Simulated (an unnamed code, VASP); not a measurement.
**WS2 in VASP and in the unnamed code**

The input INCAR:

```
SYSTEM = WS2
PREC = Accurate
ENCUT = 520
EDIFF = 1E-6
ISMEAR = 0
SIGMA = 0.05
LREAL = .False.
LASPH = .True.
NELM = 60
ALGO = Normal
ISIF = 2
LWAVE = .False.
LCHARG = .True.
LDIPOL = .True.
IDIPOL = 3
DIPOL = 0.5 0.5 0.500
GGA = PE
IVDW = 12
LELF = .True.
LVHAR = .True.
LVACPOTAV = .True.
NBANDS = 20
```

The input KPOINTS:

```
Automatic mesh
0
Gamma
  39 39 1
  0 0 0
```

Contents of POSCAR:

```
WS2
1.0
    3.1593423848      0.0000000000      0.0000000000
   -1.5796711924      2.7360707645      0.0000000000
    0.0000000000      0.0000000000     23.1521405912
S W
2 1
Direct
    0.6666666667      0.3333333333      0.4319255043
    0.6666666667      0.3333333333      0.5680744957
    0.3333333333      0.6666666667      0.4999999995
```

Input for the unnamed code:

```yaml
crystal:
  lattice:
    - [3.1593423848, 0.0, 0.0]
    - [-1.5796711924, 2.7360707645, 0.0]
    - [0.0, 0.0, 23.1521405912]
  atoms:
    - { symbol: S, position: [0.6666666667, 0.3333333333, 0.4319255043] }
    - { symbol: W, position: [0.3333333333, 0.6666666667, 0.4999999995] }
    - { symbol: S, position: [0.6666666667, 0.3333333333, 0.5680744957] }
basis:
  ecutwfc: 420.0
  fft_grid_basis: typed
kpoints:
  mp_grid: { grid: [39, 39, 1] }
hamiltonian:
  xc: pbe
  dispersion: d3bj
scf:
  occupations: { method: gaussian, width: 0.05 }
output:
  forces: true
  eigenvalues: true
  band_densities:
    - { e_range: [-2.95, -2.15] }
    - { e_range: [-2.15, -1.55] }
    - { e_range: [-1.55, -1.2] }
    - { e_range: [-1.2, 0.0] }
    - { e_range: [0.0, 1.2] }
    - { e_range: [1.2, 1.55] }
    - { e_range: [1.55, 2.15] }
    - { e_range: [2.15, 2.75] }
  band_residual_tolerance: 1.0e-05
  write_potential: true
  elf: true
  write_density: true
  volumetric_format: npy
efield:
  axis: 3
  dipole_correction: true
  ramp_width: 0.04
checkpoint:
  read: start.run
  write: ck
  compress: false
  write_wavefunctions: false
  write_every: 100000
```

Alike in both runs: task single point; functional PBE; dispersion D3(BJ); k mesh 39 × 39 × 1; occupations gaussian, width 0.05 eV; no spin polarisation.

```csv
,VASP,unnamed code
version,VASP 6.6.1,unnamed code
potentials or method,"VASP PAW PBE potentials, release 64 (S, W_sv)","scalar-relativistic, plane waves, PAW"
plane-wave cutoff (eV),520,420
valence electrons in the cell,26,26
```

|  | VASP | unnamed code | unnamed code less VASP |
| --- | --- | --- | --- |
| gap on the k mesh at the Fermi level (eV) | 1.92 | 1.92 | -0.004 |

The unnamed code's warnings: band edge not confirmed under output density.

Neither program's run includes spin-orbit coupling.

How long it took:

- unnamed code: 30 s of wall time on 1 thread of an AMD EPYC 9R45 (Zen 5), started by `dft run input.yaml --threads 1 --pin off --max-ram 2211MiB --backend cpu --events-out ev --progress --plain --runs-dir out`.

Each time is that of a single run on a shared host, so it is rough. A time includes anything else that the run computed. The unnamed code was a development build. These times show the scale of the cost.
